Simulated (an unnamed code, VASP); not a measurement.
# Hf: VASP beside the unnamed code

File INCAR:

```
SYSTEM = Hf
ALGO = Normal ; EDIFF = 1E-7
ENCUT = 520 ; GGA = PE
ISIF = 2 ; ISMEAR = 0
LASPH = .True. ; LCHARG = .True.
LELF = .True. ; LREAL = .False.
LVHAR = .True. ; LWAVE = .False.
NBANDS = 22 ; NELM = 80
PREC = Accurate ; SIGMA = 0.1
```

KPOINTS

```
k-points
0
Gamma
  6 6 6
  0 0 0
```

Contents of POSCAR:

```
Hf
1.0
    4.9162684300      0.0000000000      0.0000000000
   -2.4581342200      4.2576133600      0.0000000000
    0.0000000000      0.0000000000      3.3578803000
Hf
3
Direct
    0.0000000000      0.0000000000      0.0000000000
    0.6666666700      0.3333333300      0.2181831400
    0.3333333300      0.6666666700      0.7818168600
```

Input for the unnamed code:

```yaml
crystal:
  lattice:
    - [4.91626843, 0.0, 0.0]
    - [-2.45813422, 4.25761336, 0.0]
    - [0.0, 0.0, 3.3578803]
  atoms:
    - { symbol: Hf, position: [0.0, 0.0, 0.0] }
    - { symbol: Hf, position: [0.66666667, 0.33333333, 0.21818314] }
    - { symbol: Hf, position: [0.33333333, 0.66666667, 0.78181686] }
basis:
  ecutwfc: 420
kpoints:
  mp_grid: { grid: [6, 6, 6] }
hamiltonian:
  xc: pbe
scf:
  occupations: { method: gaussian, width: 0.1 }
  lower_state_search: "off"
output:
  forces: true
  stress: true
  eigenvalues: true
```

Alike in both runs: task single point; functional PBE; k mesh 6 × 6 × 6; occupations gaussian, width 0.1 eV; no spin polarisation.

```csv
,VASP,unnamed code
version,VASP 6.6.1,unnamed code
potentials or method,"VASP PAW PBE potentials, release 64 (Hf_pv)","scalar-relativistic, plane waves, PAW"
plane-wave cutoff (eV),520,420
valence electrons in the cell,30,78
```

```tsv
	VASP	unnamed code	unnamed code less VASP
gap on the k mesh at the Fermi level (eV)	none	none	-
pressure (GPa)	-2.4	-2.1	+0.34
traceless stress, the component that is largest in VASP (GPa)	-7.76	-7.89	-0.135
rms of the force components (eV/Å)	0.465	0.470	+0.0051
```

Atom by atom the forces differ by 0.005 eV/Å (rms over components). A gap of «none» marks a metal or a gap that the smearing closes. With one functional, cell and mesh, what is left measures potentials, basis and numerics. VASP's potentials hold 30 valence electrons a cell and the unnamed code's 78, so a difference there can come from the potentials and not from the codes.

Neither program's run includes spin-orbit coupling.

How long it took:

- unnamed code: 12 s of wall time on 1 thread of an Arm Neoverse N1, started by `dft run input.yaml --threads 1 --pin off --max-ram 2560MiB --backend cpu --events-out ev --progress --plain --runs-dir out`.

Each run was timed once on a shared host, so it is rough. A time includes anything else that the run computed. The unnamed code was a development build. These times show the scale of the cost.
